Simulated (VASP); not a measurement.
Write the native input for VASP 6.6.1 that does the following.

```
Task                   : single point
Functional             : PBE
Potentials or basis    : VASP PAW PBE potentials, release 64 (C, Mg)
Cutoff                 : 600 eV
k mesh                 : 6 × 6 × 6
Occupations            : fermi-dirac, width 0.05 eV
Spin                   : no spin polarisation
Dipole correction      : no
Further INCAR settings : ALGO = Normal; EDIFF = 1e-06; NBANDS = 11
```

The structure of Mg2C lies in POSCAR:

```
Mg2C
1.0
    0.0000000000      2.7109426181      2.7109426181
    2.7109426181      0.0000000000      2.7109426181
    2.7109426181      2.7109426181      0.0000000000
C Mg
1 2
Direct
    0.0000000000      0.0000000000      0.0000000000
    0.2500000000      0.2500000000      0.2500000000
    0.7500000000      0.7500000000      0.7500000000
```

These files were run (other wordings do the same):

INCAR

```
PREC = Accurate
ENCUT = 600
EDIFF = 1E-6
ISMEAR = -1
SIGMA = 0.05
LREAL = False
LASPH = True
NELM = 120
ALGO = Normal
ISIF = 2
LWAVE = False
LCHARG = True
GGA = PE
LELF = True
LVHAR = True
NBANDS = 11
GGA_COMPAT = False
```

KPOINTS

```
Automatic mesh
0
Gamma
  6 6 6
```

Potentials or basis: VASP PAW PBE potentials, release 64 (C, Mg).

Launch:

```bash
$ cat potpaw_PBE.64/C/POTCAR potpaw_PBE.64/Mg/POTCAR > POTCAR
$ mpirun -np 1 vasp_std > vasp.out
```

Results of the run:

```yaml
Pressure: 1.7 GPa
Band_gap_on_the_k_mesh: 0.73 eV (least direct gap 1.49 eV)
```

Caveat: the structure was generated, so it needn't be the stable form of Mg2C; semilocal functionals underestimate gaps, and a narrow one can read as zero.

Wall time 9 s on 1 thread of Intel Xeon 8481C, on a shared host, peak memory 0.17 GiB.
